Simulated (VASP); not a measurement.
Here is a VASP 6.6.1 calculation.

INCAR

```
PREC = Accurate ; ENCUT = 600
EDIFF = 1E-6 ; ISMEAR = 0
SIGMA = 0.05 ; LREAL = F
LASPH = T ; NELM = 120
ALGO = Normal ; ISIF = 2
LWAVE = F ; LCHARG = T
GGA = RP ; LELF = T
LVHAR = T ; NBANDS = 16
GGA_COMPAT = F
```

Contents of KPOINTS:

```
Automatic mesh
0
Gamma
  10 10 8
```

File POSCAR:

```
WC
1.0
    2.9875055719      0.0000000000      0.0000000000
   -1.4937527860      2.5872557192      0.0000000000
    0.0000000000      0.0000000000      2.8952844728
W C
1 1
Direct
    0.0000000000      0.0000000000      0.0000000000
    0.6666666667      0.3333333333      0.5000000000
```

Potentials or basis: VASP PAW PBE potentials, release 64 (W_sv, C).

Run with:

```console
$ cat potpaw_PBE.64/W_sv/POTCAR potpaw_PBE.64/C/POTCAR > POTCAR
$ mpirun -np 1 vasp_std > vasp.out
```

Question: Predict the pressure.

Answer: -15.9 GPa.

Question: Predict the band gap on the k mesh.

Answer: Zero (bands 9 and 10 overlap by 1.07 eV).

Stress tensor (GPa, compression positive):
```
-16.04   0.00   0.00
  0.00 -16.04   0.00
  0.00   0.00 -15.76
```

Caveat: the cell stands under tension; the PAW data sets were made with another functional, which shifts forces and pressure a little; spin-orbit coupling is left out, which moves the levels of the heavy elements.

Time and hardware: the RPBE single point behind this (2 atoms in its input) took 15 s (wall time) on one MPI rank of Intel Xeon 8481C. The host was shared with other jobs, which can slow a run.
